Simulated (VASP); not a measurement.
A run of VASP 6.6.1:

Contents of INCAR:

```
  PREC = Accurate
  ENCUT = 520
  EDIFF = 1E-6
  ISMEAR = 0
  SIGMA = 0.05
  LREAL = False
  LASPH = True
  NELM = 120
  ALGO = Normal
  ISIF = 2
  LWAVE = False
  LCHARG = False
  LDIPOL = True
  IDIPOL = 3
  DIPOL = 0.5 0.5 0.366
  GGA = PE
  IVDW = 12
  NBANDS = 31
  GGA_COMPAT = False
  NELMDL = -8
```

File KPOINTS:

```
Automatic mesh
0
Gamma
  12 12 1
```

Contents of POSCAR:

```
NiO2
1.0
    2.8111734025      0.0000000000      0.0000000000
   -1.4055867013      2.4345350049      0.0000000000
    0.0000000000      0.0000000000     21.2823653132
O Ni
4 2
Direct
    0.9966341165      0.9932682330      0.2114426632
    0.6632971767      0.3265943535      0.3003041515
    0.6632971767      0.3265943535      0.4318684752
    0.3299602370     -0.3400795260      0.5207299635
    0.3299656466      0.6599312932      0.2558734073
   -0.0033712931     -0.0067425862      0.4762992194
```

Potentials or basis: VASP PAW PBE potentials, release 64 (O, Ni).

The run is started by

```bash
$ cat potpaw_PBE.64/O/POTCAR potpaw_PBE.64/Ni/POTCAR > POTCAR
$ mpirun -np 1 vasp_std > vasp.out
```

Hardware: 1 thread of Intel Xeon 8259CL, on a shared host.

How long does it take, and how much memory?

It took 9.1 min on 1 thread of Intel Xeon 8259CL (shared host), peak memory 0.38 GiB. Counts: scf iterations 26, k points 43.
